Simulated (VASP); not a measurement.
# In2GaP3 (P3m1) in VASP: a series of runs

The runs below take In2GaP3 through single point, with PBE, r2SCAN.

Everything below comes from runs of VASP 6.6.1. Logs are shortened: lines on timing, memory, paths and dates and some standing lists are left out, and cuts for length are marked.

## (1) The cell of the first run

Symmetry: P3m1, No. 156, trigonal system. Conventional cell: a = 4.071 Å, b = 4.071 Å, c = 10.000 Å, α = 90.00°, β = 90.00°, γ = 120.00°. Within 3.1 Å of Ga (site symmetry 3m) lie 4 P at 2.36 to 2.46 Å. Within 3.3 Å of In (site symmetry 3m) lie 4 P at 2.52 to 2.56 Å. Within 3.3 Å of In (site symmetry 3m) lie 4 P at 2.52 to 2.54 Å. Within 3.2 Å of P (site symmetry 3m) lie 3 Ga at 2.46 Å and 1 In at 2.56 Å. P (site symmetry 3m) has 4 In at 2.52 to 2.54 Å within 3.3 Å. Within 3.1 Å of P (site symmetry 3m) lie 1 Ga at 2.36 Å and 3 In at 2.52 Å.

## (2) Single point, PBE

File INCAR:

```
SYSTEM = In2GaP3
ALGO = Normal
EDIFF = 1E-7
ENCUT = 520
GGA = PE
ISIF = 2
ISMEAR = 0
LASPH = .TRUE.
LCHARG = .FALSE.
LREAL = .FALSE.
LWAVE = .FALSE.
NBANDS = 36
NELM = 60
PREC = Accurate
SIGMA = 0.01
```

File KPOINTS:

```
k-points
0
G
  12 12 4
  0 0 0
```

File POSCAR:

```
In2GaP3
1.0
    4.0705851220      0.0000000000      0.0000000000
   -2.0352925610      3.5252301239      0.0000000000
    0.0000000000      0.0000000000      9.9997414636
Ga In P
1 2 3
Direct
    0.0000000000      0.0000000000      0.0009124437
    0.6666666667      0.3333333333      0.6736664641
    0.3333333333      0.6666666667      0.3274886961
    0.6666666667      0.3333333333      0.9295554591
    0.3333333333      0.6666666667      0.5818573306
    0.0000000000      0.0000000000      0.2365196066
```

Potentials or basis: VASP PAW PBE potentials, release 64 (Ga_d, In_d, P).

Command:

```sh
cat potpaw_PBE.64/Ga_d/POTCAR potpaw_PBE.64/In_d/POTCAR potpaw_PBE.64/P/POTCAR > POTCAR
mpirun -np 1 vasp_std > vasp.out
```

OUTCAR:

```text
SYSTEM = In2GaP3
   EDIFF = 1E-7
   ENCUT = 520
   GGA = PE
   ISIF = 2
   ISMEAR = 0
   LASPH = .TRUE.
   LREAL = .FALSE.
   NELM = 60
   PREC = Accurate

 ion  position               nearest neighbor table
   1  0.000  0.000  0.001-   6 2.36   4 2.46   4 2.46   4 2.46
   2  0.667  0.333  0.674-   5 2.52   5 2.52   5 2.52   4 2.56
   3  0.333  0.667  0.327-   6 2.52   6 2.52   6 2.52   5 2.54
   4  0.667  0.333  0.930-   1 2.46   1 2.46   1 2.46   2 2.56
   5  0.333  0.667  0.582-   2 2.52   2 2.52   2 2.52   3 2.54
   6  0.000  0.000  0.237-   1 2.36   3 2.52   3 2.52   3 2.52

  LATTYP: Found a hexagonal cell.
 ALAT       =     4.0705851220
 C/A-ratio  =     2.4565857644

  Lattice vectors:

 A1 = (   4.0705851220,   0.0000000000,   0.0000000000)
 A2 = (  -2.0352925610,   3.5252301239,   0.0000000000)
 A3 = (   0.0000000000,   0.0000000000,   9.9997414636)

Analysis of symmetry for initial positions (statically):
=====================================================================
 Subroutine PRICEL returns:
 Original cell was already a primitive cell.

 Routine SETGRP: Setting up the symmetry group for a
 hexagonal supercell.

 Subroutine GETGRP returns: Found  6 space group operations
 (whereof  6 operations were pure point group operations)
 out of a pool of 24 trial point group operations.

The static configuration has the point symmetry C_3v.

Analysis of symmetry for dynamics (positions and initial velocities):
=====================================================================
 Subroutine PRICEL returns:
 Original cell was already a primitive cell.

 Routine SETGRP: Setting up the symmetry group for a
 hexagonal supercell.

 Subroutine GETGRP returns: Found  6 space group operations
 (whereof  6 operations were pure point group operations)
 out of a pool of 24 trial point group operations.

The dynamic configuration has the point symmetry C_3v.

 Subroutine INISYM returns: Found  6 space group operations
 (whereof  6 operations are pure point group operations),
 and found     1 'primitive' translations

----------------------------------------------------------------------------------------
[... 98 lines left out ...]
   LASPH  =      T    aspherical Exc in radial PAW
   ENCUT  =  520.0 eV  38.22 Ry    6.18 a.u.   7.57  7.57 18.59*2*pi/ulx,y,z
   NELM   =     60;   NELMIN=  2; NELMDL= -5     # of ELM steps
   EDIFF  = 0.1E-06   stopping-criterion for ELM
   LREAL  =      F    real-space projection
   EDIFFG = 0.1E-05   stopping-criterion for IOM
   NSW    =      0    number of steps for IOM
   IBRION =     -1    ionic relax: 0-MD 1-quasi-New 2-CG
   NFREE  =      0    steps in history (QN), initial steepest desc. (CG)
   ISIF   =      2    stress and relaxation
   ISYM   =      2    0-nonsym 1-usesym 2-fastsym
   POTIM  = 0.5000    time-step for ionic-motion
   TEBEG  =    0.0;   TEEND  =   0.0 temperature during run
   PSTRESS=    0.0 pullay stress
   NELECT =      54.0000    total number of electrons
   NUPDOWN=      -1.0000    fix difference up-down
   EMIN   =  10.00;   EMAX   =-10.00  energy-range for DOS
   EFERMI =   0.00;   METHOD = LEGACY
   ISMEAR =     0;   SIGMA  =   0.01  broadening in eV -4-tet -1-fermi 0-gaus
   EFERMI_NEDOS =   21; number of points for ismear=-14 and -15
   IALGO  =     38    algorithm
   IMIX   =      4    mixing-type and parameters
     AMIX     =   0.40;   BMIX     =  1.00
     AMIX_MAG =   1.60;   BMIX_MAG =  1.00
  volume/ion in A,a.u.               =      23.92       161.39
  Fermi-wavevector in a.u.,A,eV,Ry     =   1.181939  2.233541 19.007063  1.396980
  Thomas-Fermi vector in A             =   2.318203
   LORBIT       =      0    0 simple, 1 ext, 2 COOP (PROOUT), +10 PAW based schemes
   GGA     = PE    functional components
   LHFCALC =     F    Hartree Fock is set to
   AEXX    =    0.0000 exact exchange contribution
   IVDW    =     0    specifies the selected vdW correction
   LEPSILON=     F    determine dielectric tensor
   LRPA    =     F    only Hartree local field effects (RPA)
 non-spin polarized calculation
 Gauss-broadening in eV      SIGMA  =   0.01
  energy-cutoff  :      520.00
  volume of cell :      143.49
 maximum number of plane-waves:      3896
   NGX = 15   NGY = 15   NGZ = 37

 number of electron      54.0000003 magnetization

 Free energy of the ion-electron system (eV)
  ---------------------------------------------------
  ext. energy  EPLUGINS =         0.00000000
  ---------------------------------------------------
  free energy    TOTEN  =       -25.73195917 eV

  energy without entropy =      -25.73195917  energy(sigma->0) =      -25.73195917

 E-fermi :   5.0357     XC(G=0):  -9.3764

 val. band max:        4.9417702757   @ k =   0.0000   0.0000   0.0000
 cond. band min:       5.4975431691   @ k =   0.0000   0.0000   0.0000
 fundamental gap:      0.5557728933
 Fermi energy:         5.0356751774

 k-point     1 :       0.0000    0.0000    0.0000
  band No.  band energies     occupation
      1      -9.7967      2.00000
      2      -9.7337      2.00000
      3      -9.7337      2.00000
      4      -9.6757      2.00000
      5      -9.6757      2.00000
      6      -9.3529      2.00000
[... 925 lines left out ...]
     35       9.7191      0.00000
     36      10.2886      0.00000

 [... further k-points ...]

------------------------ aborting loop because EDIFF is reached ----------------------------------------

  FORCE on cell =-STRESS in cart. coord.  units (eV):
  Direction    XX          YY          ZZ          XY          YZ          ZX
  --------------------------------------------------------------------------------------
  -------------------------------------------------------------------------------------
  Total        1.6204232      1.6204232      1.7289246     -0.0000000      0.0000000     -0.0000000
  in kB       18.0928073     18.0928073     19.3042772     -0.0000000      0.0000000     -0.0000000
  external PRESSURE =      18.4966306 kB  Pullay stress =       0.0000000 kB

 VOLUME and BASIS-vectors are now :
 -----------------------------------------------------------------------------
  energy-cutoff  :      520.00
  volume of cell :      143.49
      direct lattice vectors                 reciprocal lattice vectors
     4.070585122  0.000000000  0.000000000     0.245664928  0.141834712  0.000000000
    -2.035292561  3.525230124  0.000000000     0.000000000  0.283669424  0.000000000
     0.000000000  0.000000000  9.999741464     0.000000000  0.000000000  0.100002585

 POSITION                                       TOTAL-FORCE (eV/Angst)
 -----------------------------------------------------------------------------------
      0.00000      0.00000      0.00912         0.000000     -0.000000     -0.058167
      2.03529      1.17508      6.73649        -0.000000      0.000000      0.018359
     -0.00000      2.35015      3.27480        -0.000000      0.000000      0.017022
      2.03529      1.17508      9.29531        -0.000000      0.000000      0.000580
     -0.00000      2.35015      5.81842        -0.000000      0.000000     -0.009637
      0.00000      0.00000      2.36513        -0.000000      0.000000      0.031841
 -----------------------------------------------------------------------------------
    total drift:                               -0.000002      0.000001     -0.000575

  FREE ENERGIE OF THE ION-ELECTRON SYSTEM (eV)
  ---------------------------------------------------
  free  energy   TOTEN  =       -25.7319591656 eV

  energy  without entropy=      -25.7319591656  energy(sigma->0) =      -25.73195917
```

It took 5.6 min on 1 thread of AMD EPYC 7R13 (Zen 3), shared host; peak memory 0.44 GiB.

Results:

```yaml
Free_energy: -25.7320 eV
Pressure: 1.8 GPa
Largest_force: 0.058 eV/Å
Band_gap_on_the_k_mesh: 0.56 eV
```

Forces on the atoms (eV/Å):
```
Ga   0.000  0.000 -0.058
In   0.000  0.000  0.018
In   0.000  0.000  0.017
P    0.000  0.000  0.001
P    0.000  0.000 -0.010
P    0.000  0.000  0.032
```

Caveat: spin-orbit coupling is left out, which moves the levels of the heavy elements.

## (3) Single point, r2SCAN

POSCAR is that of step 2.

File INCAR.step1:

```
SYSTEM = In2GaP3
PREC = Accurate ; ENCUT = 520
ISMEAR = 0 ; SIGMA = 0.01
LREAL = .False. ; LASPH = .True.
NELM = 100 ; NBANDS = 36
GGA = PE ; ALGO = Normal
EDIFF = 1E-4 ; LWAVE = .True.
LCHARG = .False.
```

File INCAR.step2:

```
SYSTEM = In2GaP3
PREC = Accurate ; ENCUT = 520
EDIFF = 1E-6 ; ISMEAR = 0
SIGMA = 0.01 ; LREAL = .False.
LASPH = .True. ; NELM = 100
ALGO = Normal ; ISIF = 2
LWAVE = .False. ; LCHARG = .True.
METAGGA = R2SCAN ; LMIXTAU = .True.
LELF = .True. ; LVHAR = .True.
NBANDS = 36 ; ISTART = 1
```

File KPOINTS:

```
regular mesh
0
Gamma
  12 12 4
  0 0 0
```

Potentials or basis: VASP PAW PBE potentials, release 64 (Ga_d, In_d, P).

Command:

```sh
cat potpaw_PBE.64/Ga_d/POTCAR potpaw_PBE.64/In_d/POTCAR potpaw_PBE.64/P/POTCAR > POTCAR
cp INCAR.step1 INCAR
mpirun -np 1 vasp_std > vasp.out
cp INCAR.step2 INCAR
mpirun -np 1 vasp_std > vasp.out
```

Wall time 11 min (1 thread of Intel Xeon 6975P-C (Granite Rapids), shared host); peak memory 0.5 GiB.

Results (log left out):

| Property | Result |
| --- | --- |
| Free energy | -85.8452 eV |
| Pressure | -0.1 GPa |
| Largest force | 0.011 eV/Å |
| Band gap on the k mesh | 0.94 eV |

Forces on the atoms (eV/Å):
```
Ga   0.000  0.000 -0.004
In   0.000  0.000 -0.001
In   0.000  0.000 -0.005
P    0.000  0.000 -0.011
P    0.000  0.000  0.009
P    0.000  0.000  0.011
```

Stress tensor (GPa, compression positive):
```
-0.13  0.00  0.00
 0.00 -0.13  0.00
 0.00  0.00 -0.04
```

Levels at points of the mesh, in eV from the valence-band top:
```csv
k point,band 25,band 26,band 27,band 28,band 29,band 30
"(0.00, 0.00, 0.00)",-0.16,0.00,0.00,0.94,1.80,2.43
"(0.50, 0.00, 0.00)",-2.32,-1.60,-1.40,1.84,2.16,2.87
"(0.00, 0.00, 0.50)",-0.43,-0.23,-0.23,1.25,2.39,2.58
"(0.50, 0.00, 0.50)",-2.04,-1.14,-1.04,1.64,2.21,2.70
```

Caveat: the PAW data sets were made with another functional, which shifts forces and pressure a little; spin-orbit coupling is left out, which moves the levels of the heavy elements. A k mesh can miss the band edges.
